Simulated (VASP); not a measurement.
Wanted: the native input for a VASP 6.6.1 run.

* Task: single point
* Functional: r2SCAN
* Potentials or basis: VASP PAW PBE potentials, release 64 (Ta_pv, N)
* Cutoff: 520 eV
* k mesh: 24 × 24 × 18
* Occupations: gaussian, width 0.15 eV
* Spin: no spin polarisation
* Dipole correction: no
* Further INCAR settings: ALGO = Normal; EDIFF = 1e-07; NBANDS = 15

TaN:

```xyz
2
Lattice="2.9380 0.0000 0.0000 -1.4690 2.5444 0.0000 0.0000 0.0000 2.8830" Properties=species:S:1:pos:R:3 pbc="T T T"
Ta    0.0000    1.6963    1.4415
N     0.0000    0.0000    0.0000
```

The input as run:

POSCAR

```
TaN
1.0
    2.9379988584      0.0000000000      0.0000000000
   -1.4689994292      2.5443816477      0.0000000000
    0.0000000000      0.0000000000      2.8830000000
Ta N
1 1
Direct
    0.3333333333      0.6666666667      0.5000000000
    0.0000000000      0.0000000000      0.0000000000
```

INCAR.step1

```
SYSTEM = TaN
PREC = Accurate ; ENCUT = 520
ISMEAR = 0 ; SIGMA = 0.15
LREAL = .FALSE. ; LASPH = .TRUE.
NELM = 80 ; NBANDS = 15
GGA = PE ; ALGO = Normal
EDIFF = 1E-4 ; LWAVE = .TRUE.
LCHARG = .FALSE.
```

INCAR.step2

```
SYSTEM = TaN
PREC = Accurate ; ENCUT = 520
EDIFF = 1E-7 ; ISMEAR = 0
SIGMA = 0.15 ; LREAL = .FALSE.
LASPH = .TRUE. ; NELM = 80
ALGO = Normal ; ISIF = 2
LWAVE = .FALSE. ; LCHARG = .TRUE.
METAGGA = R2SCAN ; LMIXTAU = .TRUE.
LELF = .TRUE. ; LVHAR = .TRUE.
NBANDS = 15 ; ISTART = 1
```

KPOINTS

```
regular mesh
0
G
  24 24 18
  0 0 0
```

Potentials or basis: VASP PAW PBE potentials, release 64 (Ta_pv, N).

Run with:

```console
$ cat potpaw_PBE.64/Ta_pv/POTCAR potpaw_PBE.64/N/POTCAR > POTCAR
$ cp INCAR.step1 INCAR
$ mpirun -np 1 vasp_std > vasp.out
$ cp INCAR.step2 INCAR
$ mpirun -np 1 vasp_std > vasp.out
```

Results of the run:

The pressure is 1.4 GPa and the band gap on the k mesh is zero (bands 8 and 9 overlap by 0.36 eV).

Caveat: the PAW data sets were made with another functional, which shifts forces and pressure a little; spin-orbit coupling is left out, which moves the levels of the heavy elements.

It took 5.6 min on 1 thread of Intel(R) Xeon(R) Platinum 8124M CPU @ 3.00GHz (Skylake/Cascade Lake), with other jobs on the host, peak memory 0.31 GiB.
